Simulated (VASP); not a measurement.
# Hg2TeSe in VASP: further runs, part 2 of 2

VASP 6.6.1. Earlier steps stand in the parts before.

## (3) Single point, PBE

INCAR

```
PREC = Accurate ; ENCUT = 400
EDIFF = 1E-6 ; ISMEAR = -1
SIGMA = 0.05 ; LREAL = False
LASPH = True ; NELM = 120
ALGO = Normal ; ISIF = 2
LWAVE = False ; LCHARG = True
GGA = PE ; LELF = True
LVHAR = True ; NBANDS = 46
GGA_COMPAT = False ; NELMDL = -8
```

KPOINTS

```
regular mesh
0
Gamma
  7 7 1
```

POSCAR

```
Hg2TeSe
1.0
    4.5211656515      0.0000000000      0.0000000000
   -2.2605828258      3.9154443090      0.0000000000
    0.0000000000      0.0000000000     26.8992444939
Te Hg Se
2 4 2
Direct
    0.3333333333      0.6666666667      0.2788182397
    0.0000000000      0.0000000000      0.5528227701
    0.6666666667      0.3333333333      0.3172368506
    0.0000000000      0.0000000000      0.4471772299
    0.3333333333      0.6666666667      0.5912413810
    0.6666666666      0.3333333333      0.7211817603
    0.6666666667      0.3333333333      0.4166841617
    0.3333333333      0.6666666667      0.6906886921
```

Potentials or basis: VASP PAW PBE potentials, release 64 (Te, Hg, Se).

Run with:

```sh
$ cat potpaw_PBE.64/Te/POTCAR potpaw_PBE.64/Hg/POTCAR potpaw_PBE.64/Se/POTCAR > POTCAR
$ mpirun -np 1 vasp_std > vasp.out
```

OUTCAR:

```text
PREC = Accurate
   ENCUT = 400
   EDIFF = 1E-6
   ISMEAR = -1
   LREAL = False
   LASPH = True
   NELM = 120
   ISIF = 2
   GGA = PE
   NELMDL = -8

 ion  position               nearest neighbor table
   1  0.333  0.667  0.279-   3 2.81   3 2.81   3 2.81
   2  0.000  0.000  0.553-   5 2.81   5 2.81   5 2.81   4 2.84
   3  0.667  0.333  0.317-   7 2.68   1 2.81   1 2.81   1 2.81
   4  0.000  0.000  0.447-   7 2.74   7 2.74   7 2.74   2 2.84
   5  0.333  0.667  0.591-   8 2.68   2 2.81   2 2.81   2 2.81
   6  0.667  0.333  0.721-   8 2.74   8 2.74   8 2.74
   7  0.667  0.333  0.417-   3 2.68   4 2.74   4 2.74   4 2.74
   8  0.333  0.667  0.691-   5 2.68   6 2.74   6 2.74   6 2.74

  LATTYP: Found a hexagonal cell.
 ALAT       =     4.5211656515
 C/A-ratio  =     5.9496259521

  Lattice vectors:

 A1 = (   4.5211656515,   0.0000000000,   0.0000000000)
 A2 = (  -2.2605828258,   3.9154443090,   0.0000000000)
 A3 = (   0.0000000000,   0.0000000000,  26.8992444939)

Analysis of symmetry for initial positions (statically):
=====================================================================
 Subroutine PRICEL returns:
 Original cell was already a primitive cell.

 Routine SETGRP: Setting up the symmetry group for a
 hexagonal supercell.

 Subroutine GETGRP returns: Found  6 space group operations
 (whereof  6 operations were pure point group operations)
 out of a pool of 24 trial point group operations.

The static configuration has the point symmetry C_3v.

Analysis of symmetry for dynamics (positions and initial velocities):
=====================================================================
 Subroutine PRICEL returns:
 Original cell was already a primitive cell.

 Routine SETGRP: Setting up the symmetry group for a
 hexagonal supercell.

 Subroutine GETGRP returns: Found  6 space group operations
 (whereof  6 operations were pure point group operations)
 out of a pool of 24 trial point group operations.

The dynamic configuration has the point symmetry C_3v.

 Subroutine INISYM returns: Found  6 space group operations
 (whereof  6 operations are pure point group operations),
 and found     1 'primitive' translations

----------------------------------------------------------------------------------------

                                     Primitive cell

  volume of cell :     476.1804

  direct lattice vectors                    reciprocal lattice vectors
     4.521165651  0.000000000  0.000000000     0.221181898  0.127699428  0.000000000
    -2.260582826  3.915444309  0.000000000     0.000000000  0.255398857  0.000000000
     0.000000000  0.000000000 26.899244494     0.000000000  0.000000000  0.037175765

  length of vectors
     4.521165651  4.521165652 26.899244494     0.255398857  0.255398857  0.037175765

  position of ions in fractional coordinates (direct lattice)
     0.333333333  0.666666667  0.278818240
     0.000000000  0.000000000  0.552822770
     0.666666667  0.333333333  0.317236851
     0.000000000  0.000000000  0.447177230
     0.333333333  0.666666667  0.591241381
     0.666666667  0.333333333  0.721181760
[... 40 lines left out ...]
 Following reciprocal coordinates:
            Coordinates               Weight
  0.000000  0.000000  0.000000      1.000000
  0.142857  0.000000  0.000000      6.000000
  0.285714  0.000000  0.000000      6.000000
  0.428571  0.000000  0.000000      6.000000
  0.142857  0.142857  0.000000      6.000000
  0.285714  0.142857  0.000000     12.000000
  0.428571  0.142857  0.000000      6.000000
  0.285714  0.285714  0.000000      6.000000
   k-points           NKPTS =      8   k-points in BZ     NKDIM =      8   number of bands    NBANDS=     46
   number of dos      NEDOS =    301   number of ions     NIONS =      8
   total plane-waves  NPLWV = 162000
   dimension x,y,z NGX =    30 NGY =   30 NGZ =  180
   dimension x,y,z NGXF=    60 NGYF=   60 NGZF=  360
   ions per type =               2   4   2
   NGX,Y,Z   is equivalent  to a cutoff of  11.03, 11.03, 11.12 a.u.
   NGXF,Y,Z  is equivalent  to a cutoff of  22.06, 22.06, 22.25 a.u.
 SYSTEM =  unknown system
   PREC   = accura    normal or accurate (medium, high low for compatibility)
   ISTART =      0    job   : 0-new  1-cont  2-samecut
   ICHARG =      2    charge: 1-file 2-atom 10-const
   ISPIN  =      1    spin polarized calculation?
   LNONCOLLINEAR =      F non collinear calculations
   LSORBIT =      F    spin-orbit coupling
   LASPH  =      T    aspherical Exc in radial PAW
   ENCUT  =  400.0 eV  29.40 Ry    5.42 a.u.   7.37  7.37 43.87*2*pi/ulx,y,z
   NELM   =    120;   NELMIN=  2; NELMDL= -8     # of ELM steps
   EDIFF  = 0.1E-05   stopping-criterion for ELM
   LREAL  =      F    real-space projection
   EDIFFG = 0.1E-04   stopping-criterion for IOM
   NSW    =      0    number of steps for IOM
   IBRION =     -1    ionic relax: 0-MD 1-quasi-New 2-CG
   NFREE  =      0    steps in history (QN), initial steepest desc. (CG)
   ISIF   =      2    stress and relaxation
   ISYM   =      2    0-nonsym 1-usesym 2-fastsym
   POTIM  = 0.5000    time-step for ionic-motion
   TEBEG  =    0.0;   TEEND  =   0.0 temperature during run
   PSTRESS=    0.0 pullay stress
   NELECT =      72.0000    total number of electrons
   NUPDOWN=      -1.0000    fix difference up-down
   EMIN   =  10.00;   EMAX   =-10.00  energy-range for DOS
   EFERMI =   0.00;   METHOD = LEGACY
   ISMEAR =    -1;   SIGMA  =   0.05  broadening in eV -4-tet -1-fermi 0-gaus
   EFERMI_NEDOS =   21; number of points for ismear=-14 and -15
   IALGO  =     38    algorithm
   IMIX   =      4    mixing-type and parameters
     AMIX     =   0.40;   BMIX     =  1.00
     AMIX_MAG =   1.60;   BMIX_MAG =  1.00
  volume/ion in A,a.u.               =      59.52       401.68
  Fermi-wavevector in a.u.,A,eV,Ry     =   0.872158  1.648140 10.349401  0.760659
  Thomas-Fermi vector in A             =   1.991368
   LORBIT       =      0    0 simple, 1 ext, 2 COOP (PROOUT), +10 PAW based schemes
   GGA     = PE    functional components
   LHFCALC =     F    Hartree Fock is set to
   AEXX    =    0.0000 exact exchange contribution
   IVDW    =     0    specifies the selected vdW correction
   LEPSILON=     F    determine dielectric tensor
   LRPA    =     F    only Hartree local field effects (RPA)
 non-spin polarized calculation
  energy-cutoff  :      400.00
  volume of cell :      476.18
 maximum number of plane-waves:      8745
 NGX is ok and might be reduce to    30
   NGX = 15   NGY = 15   NGZ = 87

 number of electron      71.9999987 magnetization

 Free energy of the ion-electron system (eV)
  ---------------------------------------------------
  ext. energy  EPLUGINS =         0.00000000
  ---------------------------------------------------
  free energy    TOTEN  =       -14.45830188 eV

  energy without entropy =      -14.44007271  energy(sigma->0) =      -14.44918730

 E-fermi :  -0.9209     XC(G=0):  -5.1771

 val. band max:       -1.0126225436   @ k =   0.1429   0.0000   0.0000
 cond. band min:      -0.8346895802   @ k =   0.2857   0.0000   0.0000
 fundamental gap:      0.1779329634
 Fermi energy:        -0.9209369204

 k-point     1 :       0.0000    0.0000    0.0000
  band No.  band energies     occupation
      1     -14.5739      2.00000
      2     -13.8159      2.00000
      3     -12.6260      2.00000
      4     -11.6734      2.00000
      5      -8.4103      2.00000
      6      -8.4103      2.00000
[... 381 lines left out ...]
     45       4.1028      0.00000
     46       4.2402      0.00000

------------------------ aborting loop because EDIFF is reached ----------------------------------------

  FORCE on cell =-STRESS in cart. coord.  units (eV):
  Direction    XX          YY          ZZ          XY          YZ          ZX
  --------------------------------------------------------------------------------------
  -------------------------------------------------------------------------------------
  Total        1.1017267      1.1017267      3.1498873     -0.0000000      0.0000000     -0.0000000
  in kB        3.7069173      3.7069173     10.5982472     -0.0000000      0.0000000     -0.0000000
  external PRESSURE =       6.0040272 kB  Pullay stress =       0.0000000 kB

 VOLUME and BASIS-vectors are now :
 -----------------------------------------------------------------------------
  energy-cutoff  :      400.00
  volume of cell :      476.18
      direct lattice vectors                 reciprocal lattice vectors
     4.521165651  0.000000000  0.000000000     0.221181898  0.127699428  0.000000000
    -2.260582826  3.915444309  0.000000000     0.000000000  0.255398857  0.000000000
     0.000000000  0.000000000 26.899244494     0.000000000  0.000000000  0.037175765

 POSITION                                       TOTAL-FORCE (eV/Angst)
 -----------------------------------------------------------------------------------
     -0.00000      2.61030      7.50000        -0.000000      0.000000     -0.216517
      0.00000      0.00000     14.87051         0.000000      0.000000      0.240094
      2.26058      1.30515      8.53343        -0.000000      0.000000     -0.256013
      0.00000      0.00000     12.02873        -0.000000      0.000000     -0.322389
     -0.00000      2.61030     15.90395        -0.000000     -0.000000     -0.269636
      2.26058      1.30515     19.39924        -0.000000      0.000000     -0.578050
      2.26058      1.30515     11.20849        -0.000000      0.000000      0.428865
     -0.00000      2.61030     18.57900         0.000000      0.000000      0.973647
 -----------------------------------------------------------------------------------
    total drift:                               -0.000001      0.000000      0.000094

  FREE ENERGIE OF THE ION-ELECTRON SYSTEM (eV)
  ---------------------------------------------------
  free  energy   TOTEN  =       -14.4583018850 eV

  energy  without entropy=      -14.4400727093  energy(sigma->0) =      -14.44918730
```

Run time: 5.9 min. Hardware: 1 thread of Intel Xeon 6975P-C, shared host; peak memory 0.47 GiB.

Results:

* Free energy: -14.4583 eV
* Largest force: 0.974 eV/Å
* Band gap on the k mesh: zero (band 36 reaches -0.66 eV, above the bottom of band 37 at -0.83 eV)

Forces on the atoms (eV/Å):
```
Te   0.000  0.000 -0.217
Te   0.000  0.000  0.240
Hg   0.000  0.000 -0.256
Hg   0.000  0.000 -0.322
Hg   0.000  0.000 -0.270
Hg   0.000  0.000 -0.578
Se   0.000  0.000  0.429
Se   0.000  0.000  0.974
```

Caveat: spin-orbit coupling is left out, which moves the levels of the heavy elements.

## (4) Single point, PBE

INCAR

```
SYSTEM = Hg2TeSe
ALGO     = Normal         ! electronic algorithm
DIPOL    = 0.5 0.5 0.502
EDIFF    = 1E-6           ! SCF threshold, eV
ENCUT    = 400            ! plane-wave cutoff, eV
GGA      = PE             ! functional
GGA_COMPAT= .FALSE.      
IDIPOL   = 3            
ISIF     = 2              ! what is computed and relaxed
ISMEAR   = -1             ! smearing method
LASPH    = .TRUE.         ! aspherical terms in the spheres
LCHARG   = .TRUE.         ! write CHGCAR
LDIPOL   = .TRUE.       
LELF     = .TRUE.         ! ELF
LREAL    = .FALSE.        ! projectors in reciprocal space
LVACPOTAV= .TRUE.       
LVHAR    = .TRUE.       
LWAVE    = .FALSE.        ! write WAVECAR
NBANDS   = 46             ! bands
NELM     = 120            ! most SCF steps
NELMDL   = -8           
PREC     = Accurate       ! precision mode
SIGMA    = 0.05           ! smearing width, eV
```

KPOINTS

```
k-points
0
G
  7 7 1
  0 0 0
```

POSCAR is that of step 3.

Potentials or basis: VASP PAW PBE potentials, release 64 (Te, Hg, Se).

Run with:

```sh
$ cat potpaw_PBE.64/Te/POTCAR potpaw_PBE.64/Hg/POTCAR potpaw_PBE.64/Se/POTCAR > POTCAR
$ mpirun -np 1 vasp_std > vasp.out
```

OUTCAR:

```text
SYSTEM = Hg2TeSe
   EDIFF = 1E-6
   ENCUT = 400
   GGA = PE
   ISIF = 2
   ISMEAR = -1
   LASPH = .TRUE.
   LREAL = .FALSE.
   NELM = 120
   NELMDL = -8
   PREC = Accurate

 ion  position               nearest neighbor table
   1  0.333  0.667  0.279-   3 2.81   3 2.81   3 2.81
   2  0.000  0.000  0.553-   5 2.81   5 2.81   5 2.81   4 2.84
   3  0.667  0.333  0.317-   7 2.68   1 2.81   1 2.81   1 2.81
   4  0.000  0.000  0.447-   7 2.74   7 2.74   7 2.74   2 2.84
   5  0.333  0.667  0.591-   8 2.68   2 2.81   2 2.81   2 2.81
[... 593 lines left out ...]
  in kB        3.6617939      3.6617939     10.7638143     -0.0000000      0.0000000     -0.0000000
  external PRESSURE =       6.0291340 kB  Pullay stress =       0.0000000 kB

 VOLUME and BASIS-vectors are now :
 -----------------------------------------------------------------------------
  energy-cutoff  :      400.00
  volume of cell :      476.18
      direct lattice vectors                 reciprocal lattice vectors
     4.521165651  0.000000000  0.000000000     0.221181898  0.127699428  0.000000000
    -2.260582826  3.915444309  0.000000000     0.000000000  0.255398857  0.000000000
     0.000000000  0.000000000 26.899244494     0.000000000  0.000000000  0.037175765

 POSITION                                       TOTAL-FORCE (eV/Angst)
 -----------------------------------------------------------------------------------
     -0.00000      2.61030      7.50000        -0.000000      0.000000     -0.209335
      0.00000      0.00000     14.87051        -0.000000     -0.000000      0.240209
      2.26058      1.30515      8.53343         0.000000     -0.000000     -0.265698
      0.00000      0.00000     12.02873        -0.000000     -0.000000     -0.323727
     -0.00000      2.61030     15.90395        -0.000000     -0.000000     -0.269160
      2.26058      1.30515     19.39924        -0.000000     -0.000000     -0.565844
      2.26058      1.30515     11.20849         0.000000     -0.000000      0.433070
     -0.00000      2.61030     18.57900        -0.000000     -0.000000      0.960485
 -----------------------------------------------------------------------------------
    total drift:                               -0.000001      0.000000      0.000110

  FREE ENERGIE OF THE ION-ELECTRON SYSTEM (eV)
  ---------------------------------------------------
  free  energy   TOTEN  =       -14.4408731948 eV

  energy  without entropy=      -14.4215351104  energy(sigma->0) =      -14.43120415

 vacuum level on the upper side and lower side of the slab         2.661         4.777
```

Run time: 6.6 min. Hardware: 1 thread of Intel Xeon 6975P-C, shared host; peak memory 0.47 GiB.

Results:

| Item | Value |
| --- | --- |
| Free energy | -14.4409 eV |
| Largest force | 0.960 eV/Å |
| Band gap on the k mesh | zero (band 36 reaches -0.65 eV, above the bottom of band 37 at -0.85 eV) |

Forces on the atoms (eV/Å):
```
Te   0.000  0.000 -0.209
Te   0.000  0.000  0.240
Hg   0.000  0.000 -0.266
Hg   0.000  0.000 -0.324
Hg   0.000  0.000 -0.269
Hg   0.000  0.000 -0.566
Se   0.000  0.000  0.433
Se   0.000  0.000  0.960
```

Caveat: spin-orbit coupling is left out, which moves the levels of the heavy elements.
